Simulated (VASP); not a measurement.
# Cu (P2_1/m) in VASP: single point with LDA

Aim: the single point of Cu with LDA.

All numbers are computed with VASP 6.6.1; they aren't measurements. Logs are shortened: lines on timing, memory, paths and dates and some standing lists are left out, and cuts for length are marked.

## (1) The cell of the first run

The structure is monoclinic, space group P2_1/m (No. 11). The conventional cell has a = 2.424 Å, b = 4.037 Å, c = 2.424 Å, α = 90.00°, β = 112.80°, γ = 90.00°. Cu (site symmetry m) has 14 Cu at 2.38 to 3.17 Å within 3.2 Å.

## (2) Single point, LDA (atoms displaced along a vibrational mode)

Contents of INCAR:

```
PREC     = Accurate       # precision mode
ENCUT    = 520            # plane-wave cutoff, eV
EDIFF    = 1E-7           # SCF threshold, eV
ISMEAR   = 0              # smearing method
SIGMA    = 0.15           # smearing width, eV
LREAL    = False          # projectors in reciprocal space
LASPH    = True           # aspherical terms in the spheres
NELM     = 60             # most SCF steps
ALGO     = Fast           # electronic algorithm
ISIF     = 2              # what is computed and relaxed
LWAVE    = False          # write WAVECAR
LCHARG   = False          # write CHGCAR
NBANDS   = 18             # bands
```

Contents of KPOINTS:

```
regular mesh
0
Gamma
  20 20 12
```

Contents of POSCAR:

```
Cu
1.0
   -1.4273957350      1.4273957350      1.3410790631
    1.4273957350     -1.4273957350      1.3410790631
    2.8547914700      2.8547914700      0.0000000000
Cu
2
Direct
    0.0247369930     -0.0787979369      0.0000000000
    0.4752630070      0.5787979369      0.5000000000
```

Potentials or basis: VASP PAW LDA potentials, release 64 (Cu).

Launch:

```console
$ cat potpaw_LDA.64/Cu/POTCAR > POTCAR
$ mpirun -np 1 vasp_std > vasp.out
```

OUTCAR:

```text
PREC = Accurate
   ENCUT = 520
   EDIFF = 1E-7
   ISMEAR = 0
   LREAL = False
   LASPH = True
   NELM = 60
   ISIF = 2

 ion  position               nearest neighbor table
   1  0.025  0.921  0.000-   2 2.38   2 2.38   2 2.54   2 2.54   2 2.58   2 2.58
   2  0.475  0.579  0.500-   1 2.38   1 2.38   1 2.54   1 2.54   1 2.58   1 2.58

  LATTYP: Found a base centered orthorhombic cell.
 ALAT       =     2.6821581262
 B/A-ratio  =     1.5052374337
 C/A-ratio  =     1.5052374337

  Lattice vectors:

 A1 = (  -1.4273957350,   1.4273957350,   1.3410790631)
 A2 = (   1.4273957350,  -1.4273957350,   1.3410790631)
 A3 = (   2.8547914700,   2.8547914700,   0.0000000000)

Analysis of symmetry for initial positions (statically):
=====================================================================
 Subroutine PRICEL returns:
 Original cell was already a primitive cell.

 Routine SETGRP: Setting up the symmetry group for a
 base centered orthorhombic supercell.

 Subroutine GETGRP returns: Found  4 space group operations
 (whereof  2 operations were pure point group operations)
 out of a pool of  8 trial point group operations.

The static configuration has the point symmetry C_1h.
 The point group associated with its full space group is C_2h.

Analysis of symmetry for dynamics (positions and initial velocities):
=====================================================================
 Subroutine PRICEL returns:
 Original cell was already a primitive cell.

 Routine SETGRP: Setting up the symmetry group for a
 base centered orthorhombic supercell.

 Subroutine GETGRP returns: Found  4 space group operations
 (whereof  2 operations were pure point group operations)
 out of a pool of  8 trial point group operations.

The dynamic configuration has the point symmetry C_1h.
 The point group associated with its full space group is C_2h.

 Subroutine INISYM returns: Found  4 space group operations
 (whereof  2 operations are pure point group operations),
 and found     1 'primitive' translations

----------------------------------------------------------------------------------------

                                     Primitive cell

  volume of cell :      21.8591

  direct lattice vectors                    reciprocal lattice vectors
    -1.427395735  1.427395735  1.341079063    -0.175144141  0.175144141  0.372834096
     1.427395735 -1.427395735  1.341079063     0.175144141 -0.175144141  0.372834096
     2.854791470  2.854791470  0.000000000     0.175144141  0.175144141  0.000000000

  length of vectors
     2.423511960  2.423511960  4.037284815     0.447611666  0.447611666  0.247691220

  position of ions in fractional coordinates (direct lattice)
     0.024736993  0.921202063  0.000000000
     0.475263007  0.578797937  0.500000000

  ion indices of the primitive-cell ions
   primitive index   ion index
                 1           1
                 2           2

----------------------------------------------------------------------------------------

 KPOINTS: regular mesh

Automatic generation of k-mesh.
 Grid dimensions read from file:
 generate k-points for:   20   20   12

 Generating k-lattice:

  Cartesian coordinates                     Fractional coordinates (reciprocal lattice)
    -0.008757207  0.008757207  0.018641705     0.050000000  0.000000000  0.000000000
     0.008757207 -0.008757207  0.018641705     0.000000000  0.050000000  0.000000000
     0.014595345  0.014595345  0.000000000     0.000000000  0.000000000  0.083333333

  Length of vectors
     0.022380583  0.022380583  0.020640935

  Shift w.r.t. Gamma in fractional coordinates (k-lattice)
     0.000000000  0.000000000  0.000000000

 Subroutine IBZKPT returns following result:
 ===========================================

 Found   1414 irreducible k-points:

 Following reciprocal coordinates:
            Coordinates               Weight
  0.000000  0.000000  0.000000      1.000000
  0.050000  0.000000  0.000000      2.000000
  0.000000  0.050000  0.000000      2.000000
  0.100000  0.000000  0.000000      2.000000
  0.000000  0.100000  0.000000      2.000000
  0.150000  0.000000  0.000000      2.000000
[... 16 lines left out ...]
  0.100000  0.050000  0.000000      2.000000
  0.050000  0.100000  0.000000      2.000000
 [... further k-points ...]
   k-points           NKPTS =   1414   k-points in BZ     NKDIM =   1414   number of bands    NBANDS=     18
   number of dos      NEDOS =    301   number of ions     NIONS =      2
   total plane-waves  NPLWV =   9720
   dimension x,y,z NGX =    18 NGY =   18 NGZ =   30
   dimension x,y,z NGXF=    36 NGYF=   36 NGZF=   60
   ions per type =               2
   NGX,Y,Z   is equivalent  to a cutoff of  12.35, 12.35, 12.35 a.u.
   NGXF,Y,Z  is equivalent  to a cutoff of  24.69, 24.69, 24.71 a.u.
 SYSTEM =  unknown system
   PREC   = accura    normal or accurate (medium, high low for compatibility)
   ISTART =      0    job   : 0-new  1-cont  2-samecut
   ICHARG =      2    charge: 1-file 2-atom 10-const
   ISPIN  =      1    spin polarized calculation?
   LNONCOLLINEAR =      F non collinear calculations
   LSORBIT =      F    spin-orbit coupling
   LASPH  =      T    aspherical Exc in radial PAW
   ENCUT  =  520.0 eV  38.22 Ry    6.18 a.u.   4.51  4.51  7.51*2*pi/ulx,y,z
   NELM   =     60;   NELMIN=  2; NELMDL= -5     # of ELM steps
   EDIFF  = 0.1E-06   stopping-criterion for ELM
   LREAL  =      F    real-space projection
   EDIFFG = 0.1E-05   stopping-criterion for IOM
   NSW    =      0    number of steps for IOM
   IBRION =     -1    ionic relax: 0-MD 1-quasi-New 2-CG
   NFREE  =      0    steps in history (QN), initial steepest desc. (CG)
   ISIF   =      2    stress and relaxation
   ISYM   =      2    0-nonsym 1-usesym 2-fastsym
   POTIM  = 0.5000    time-step for ionic-motion
   TEBEG  =    0.0;   TEEND  =   0.0 temperature during run
   PSTRESS=    0.0 pullay stress
   NELECT =      22.0000    total number of electrons
   NUPDOWN=      -1.0000    fix difference up-down
   EMIN   =  10.00;   EMAX   =-10.00  energy-range for DOS
   EFERMI =   0.00;   METHOD = LEGACY
   ISMEAR =     0;   SIGMA  =   0.15  broadening in eV -4-tet -1-fermi 0-gaus
   EFERMI_NEDOS =   21; number of points for ismear=-14 and -15
   IALGO  =     68    algorithm
   IMIX   =      4    mixing-type and parameters
     AMIX     =   0.40;   BMIX     =  1.00
     AMIX_MAG =   1.60;   BMIX_MAG =  1.00
  volume/ion in A,a.u.               =      10.93        73.76
  Fermi-wavevector in a.u.,A,eV,Ry     =   1.640607  3.100298 36.621342  2.691593
  Thomas-Fermi vector in A             =   2.731217
   LORBIT       =      0    0 simple, 1 ext, 2 COOP (PROOUT), +10 PAW based schemes
   GGA     = CA    functional components
   LHFCALC =     F    Hartree Fock is set to
   AEXX    =    0.0000 exact exchange contribution
   IVDW    =     0    specifies the selected vdW correction
   LEPSILON=     F    determine dielectric tensor
   LRPA    =     F    only Hartree local field effects (RPA)
 non-spin polarized calculation
 RMM-DIIS sequential band-by-band and
 Gauss-broadening in eV      SIGMA  =   0.15
  energy-cutoff  :      520.00
  volume of cell :       21.86
 maximum number of plane-waves:       607
 NGX is ok and might be reduce to    18
   NGX =  9   NGY =  9   NGZ = 15

 number of electron      22.0000014 magnetization

 Free energy of the ion-electron system (eV)
  ---------------------------------------------------
  ext. energy  EPLUGINS =         0.00000000
  ---------------------------------------------------
  free energy    TOTEN  =        -9.32528412 eV

  energy without entropy =       -9.31753455  energy(sigma->0) =       -9.32140934

 E-fermi :   8.3485     XC(G=0): -13.5589

 val. band max:        8.3450443782   @ k =   0.2500   0.5000  -0.0833
 cond. band min:       8.3514959363   @ k =   0.5000   0.3500   0.0833
 fundamental gap:      0.0064515581
 Fermi energy:         8.3485254404

 k-point     1 :       0.0000    0.0000    0.0000
  band No.  band energies     occupation
      1      -1.5974      2.00000
      2       2.7930      2.00000
      3       4.4583      2.00000
      4       4.8356      2.00000
      5       5.0301      2.00000
      6       5.2624      2.00000
[... 10 lines left out ...]
     17      33.1237      0.00000
     18      33.6071      0.00000

 k-point     2 :       0.0500    0.0000    0.0000
  band No.  band energies     occupation
      1      -1.5173      2.00000
      2       2.8413      2.00000
      3       4.4504      2.00000
      4       4.8339      2.00000
      5       5.0613      2.00000
      6       5.2423      2.00000
[... 10 lines left out ...]
     17      33.5249      0.00000
     18      34.0624      0.00000

 k-point     3 :       0.0000    0.0500    0.0000
  band No.  band energies     occupation
      1      -1.5177      2.00000
      2       2.8386      2.00000
      3       4.4550      2.00000
      4       4.8707      2.00000
      5       5.0202      2.00000
      6       5.2537      2.00000
[... 10 lines left out ...]
     17      33.3297      0.00000
     18      33.6175      0.00000

 k-point     4 :       0.1000    0.0000    0.0000
  band No.  band energies     occupation
      1      -1.2790      2.00000
      2       2.9801      2.00000
      3       4.4235      2.00000
      4       4.8278      2.00000
      5       5.1545      2.00000
      6       5.1751      2.00000
[... 375 lines left out ...]
      4       4.8687      2.00000
      5       5.0560      2.00000
      6       5.2288      2.00000
[... 10 lines left out ...]
     17      33.3705      0.00000
     18      33.6923      0.00000

 k-point    23 :       0.1000    0.0500    0.0000
  band No.  band energies     occupation
      1      -1.0796      2.00000
      2       3.0837      2.00000
      3       4.3382      2.00000
      4       4.8541      2.00000
      5       5.1552      2.00000
      6       5.1554      2.00000
[... 10 lines left out ...]
     17      32.5185      0.00000
     18      33.2406      0.00000

 k-point    24 :       0.0500    0.1000    0.0000
  band No.  band energies     occupation
      1      -1.0809      2.00000
      2       3.0736      2.00000
      3       4.3556      2.00000
      4       4.9269      2.00000
      5       5.0711      2.00000
      6       5.1922      2.00000
[... 10 lines left out ...]
     17      32.3617      0.00000
     18      33.0285      0.00000

 [... further k-points ...]
[... 5 lines left out ...]
  --------------------------------------------------------------------------------------
  -------------------------------------------------------------------------------------
  Total        0.4335076      0.4335076     -0.2257160     -0.1565875      0.1271828     -0.1271828
  in kB       31.7741677     31.7741677    -16.5439728    -11.4771618      9.3219285     -9.3219283
  external PRESSURE =      15.6681209 kB  Pullay stress =       0.0000000 kB

 VOLUME and BASIS-vectors are now :
 -----------------------------------------------------------------------------
  energy-cutoff  :      520.00
  volume of cell :       21.86
      direct lattice vectors                 reciprocal lattice vectors
    -1.427395735  1.427395735  1.341079063    -0.175144141  0.175144141  0.372834096
     1.427395735 -1.427395735  1.341079063     0.175144141 -0.175144141  0.372834096
     2.854791470  2.854791470  0.000000000     0.175144141  0.175144141  0.000000000

 POSITION                                       TOTAL-FORCE (eV/Angst)
 -----------------------------------------------------------------------------------
      1.27961     -1.27961      1.26858        -0.032067      0.032067      0.385829
      1.57518      1.27961      1.41358         0.032067     -0.032067     -0.385829
 -----------------------------------------------------------------------------------
    total drift:                               -0.000000     -0.000000      0.000000

  FREE ENERGIE OF THE ION-ELECTRON SYSTEM (eV)
  ---------------------------------------------------
  free  energy   TOTEN  =        -9.3252841223 eV

  energy  without entropy=       -9.3175345512  energy(sigma->0) =       -9.32140934
```

Wall time 8.3 min (1 thread of Intel Xeon 8259CL, shared host); peak memory 0.52 GiB.

Results:

```
Free energy            : -9.3253 eV
Pressure               : 1.6 GPa
Largest force          : 0.388 eV/Å
Band gap on the k mesh : zero (bands 11 and 12 overlap by 6.38 eV)
```

Forces on the atoms (eV/Å):
```
Cu  -0.032  0.032  0.386
Cu   0.032 -0.032 -0.386
```

Caveat: the cell differs from its parent crystal (atoms displaced along a vibrational mode).
